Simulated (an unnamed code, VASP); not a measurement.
# Si6Ru in VASP and in the unnamed code

INCAR

```
SYSTEM = Si6Ru
ALGO     = Normal         ! electronic algorithm
EDIFF    = 1E-7           ! SCF threshold, eV
EDIFFG   = -0.01          ! ionic threshold
ENCUT    = 600            ! plane-wave cutoff, eV
GGA      = PE             ! functional
IBRION   = 2              ! ionic algorithm
ISIF     = 3              ! what is computed and relaxed
ISMEAR   = 0              ! smearing method
LASPH    = .True.         ! aspherical terms in the spheres
LCHARG   = .False.        ! write CHGCAR
LREAL    = .False.        ! projectors in reciprocal space
LWAVE    = .False.        ! write WAVECAR
NELM     = 100            ! most SCF steps
NSW      = 100            ! ionic steps
PREC     = Accurate       ! precision mode
SIGMA    = 0.1            ! smearing width, eV
```

The input KPOINTS:

```
k-points
0
Gamma
  8 8 6
  0 0 0
```

POSCAR

```
Si6Ru
1.0
    2.1368870094     -5.1451188021      0.0000000000
    2.1368870094      5.1451188021      0.0000000000
    0.0000000000      0.0000000000      5.5179351633
Si Ru
6 1
Direct
    0.1837652140      0.8162347860      0.7807459004
    0.8162347860      0.1837652140      0.7807459004
    0.8162347860      0.1837652140      0.2192540996
    0.1837652140      0.8162347860      0.2192540996
    0.3772031854      0.6227968146      0.5000000000
    0.6227968146      0.3772031854      0.5000000000
    0.0000000000      0.0000000000      0.5000000000
```

Input for the unnamed code:

```yaml
crystal:
  lattice:
    - [2.1368870094, -5.1451188021, 0.0]
    - [2.1368870094, 5.1451188021, 0.0]
    - [0.0, 0.0, 5.5179351633]
  atoms:
    - { symbol: Si, position: [0.183765214, 0.816234786, 0.7807459004] }
    - { symbol: Si, position: [0.816234786, 0.183765214, 0.7807459004] }
    - { symbol: Si, position: [0.816234786, 0.183765214, 0.2192540996] }
    - { symbol: Si, position: [0.183765214, 0.816234786, 0.2192540996] }
    - { symbol: Si, position: [0.3772031854, 0.6227968146, 0.5] }
    - { symbol: Si, position: [0.6227968146, 0.3772031854, 0.5] }
    - { symbol: Ru, position: [0.0, 0.0, 0.5] }
basis:
  ecutwfc: 420
kpoints:
  mp_grid: { grid: [8, 8, 6] }
hamiltonian:
  xc: pbe
scf:
  occupations: { method: gaussian, width: 0.1 }
output:
  forces: true
  stress: true
  eigenvalues: true
relax:
  adjacent_minimum: "off"
  f_tol: 0.01
  max_steps: 80
  cell: { stress_tol: 0.05 }
```

Alike in both runs: task relaxation of cell and atoms; functional PBE; k mesh 8 × 8 × 6; occupations gaussian, width 0.1 eV; no spin polarisation.

```csv
,VASP,unnamed code
version,VASP 6.6.1,unnamed code
potentials or method,"VASP PAW PBE potentials, release 64 (Si, Ru_pv)","scalar-relativistic, plane waves, PAW"
plane-wave cutoff (eV),600,420
valence electrons in the cell,38,40
```

The unnamed code gave:

* gap on the k mesh at the Fermi level, each at its own relaxed structure (eV): none
* relaxed volume (Å³/atom): 17.35
* relaxed length of the cell vector where the two differ most in proportion (Å): 5.566

What did VASP give for the same quantities?

gap on the k mesh at the Fermi level, each at its own relaxed structure (eV): none; relaxed volume (Å³/atom): 17.35; relaxed length of the cell vector where the two differ most in proportion (Å): 5.565.

A gap of «none» marks a metal or a gap that the smearing closes. VASP's potentials hold 38 valence electrons a cell and the unnamed code's 40, so a difference there can come from the potentials and not from the codes.

Time and hardware:

- unnamed code: 102 s of wall time on 1 thread of an AMD EPYC 7R43 (Zen 3), started by `dft run input.yaml --threads 1 --pin off --max-ram 2560MiB --backend cpu --events-out ev --progress --plain --runs-dir out`.

Each time is that of a single run on a shared host, so it is rough. The unnamed code's time covers its whole relaxation, of 5 steps. The unnamed code was a development build. These times show the scale of the cost.
